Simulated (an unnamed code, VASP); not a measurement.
# CdSe in VASP and in the unnamed code

```
CELL_PARAMETERS angstrom
4.38302 0.00000 0.00000
-2.19151 3.79580 0.00000
0.00000 0.00000 7.15550
ATOMIC_POSITIONS crystal
Cd 0.33333 0.66667 0.00464
Cd 0.66667 0.33333 0.50464
Se 0.33333 0.66667 0.38036
Se 0.66667 0.33333 0.88036
```

Alike in both runs: functional PBE; k mesh 15 × 15 × 8; occupations gaussian, width 0.02 eV; no spin polarisation.

The unnamed code relaxed the structure, and its values are those at the end. VASP's run is a single point on that final structure, the one shown.

|  | VASP | unnamed code |
| --- | --- | --- |
| version | VASP 6.6.1 | unnamed code |
| potentials or method | VASP PAW PBE potentials, release 64 (Cd, Se) | scalar-relativistic, plane waves, PAW |
| plane-wave cutoff (eV) | 500 | 420 |
| valence electrons in the cell | 36 | 72 |

|  | VASP | unnamed code | unnamed code less VASP |
| --- | --- | --- | --- |
| gap on the k mesh at the Fermi level (eV) | 0.54 | 0.54 | +0.002 |
| least direct gap on the mesh (eV) | 0.54 | 0.54 | +0.002 |
| pressure (GPa) | 0.2 | 0.0 | -0.24 |

VASP's potentials hold 36 valence electrons a cell and the unnamed code's 72, so a difference there can come from the potentials and not from the codes.

Run times:

- unnamed code: 85 s of wall time on 2 threads of an Arm Neoverse V1, started by `dft run input.yaml --threads 2 --pin off --max-ram 5120MiB --backend cpu --events-out ev --progress --plain --runs-dir out`.

Each run was timed once on a host shared with other jobs, which can slow it. The unnamed code's time covers its whole relaxation, of 2 steps. The unnamed code was a development build. These times show the scale of the cost.
